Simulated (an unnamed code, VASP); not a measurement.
## WCl2F4 in VASP and in the unnamed code

```xyz
7
Lattice="-3.8991 3.9799 3.3723 3.8991 -3.9799 3.3723 3.8991 3.9799 -3.3723" Properties=species:S:1:pos:R:3 pbc="T T T"
W     0.0000    0.0000    0.0572
Cl    0.0000    1.6556    1.6176
Cl    3.8991    2.3244   -1.7548
F     3.8991    2.6955    2.0672
F     0.0000    1.2844    5.4396
F     2.0390    3.9799    3.3618
F    -2.0390    3.9799    3.3618
```

Alike in both runs: functional PBE; k mesh 6 × 6 × 6; occupations gaussian, width 0.02 eV; no spin polarisation.

The unnamed code relaxed the structure, and its values are those at the end. VASP's run is a single point on that final structure, the one shown.

|  | VASP | unnamed code |
| --- | --- | --- |
| version | VASP 6.6.1 | unnamed code |
| potentials or method | VASP PAW PBE potentials, release 64 (W_sv, Cl, F) | scalar-relativistic, plane waves, PAW |
| plane-wave cutoff (eV) | 520 | 420 |
| valence electrons in the cell | 56 | 56 |

```tsv
	VASP	unnamed code	unnamed code less VASP
gap on the k mesh at the Fermi level (eV)	2.78	2.78	0.000
least direct gap on the mesh (eV)	2.78	2.78	0.000
pressure (GPa)	0.6	0.0	-0.56
rms of the force components (eV/Å)	0.222	0.001	-0.2213
```

One of these differences is far larger than is usual between the two programs; its cause wasn't traced.

Spin-orbit coupling is off throughout.

Cost of the runs:

- unnamed code: 68 s of wall time on 1 thread of an Arm Neoverse V1, started by `dft run input.yaml --threads 1 --pin off --max-ram 2560MiB --backend cpu --events-out ev --progress --plain --runs-dir out`.

Each time is that of a single run on a shared host, so it is rough. The unnamed code's time covers its whole relaxation, of 2 steps. The unnamed code was a development build.
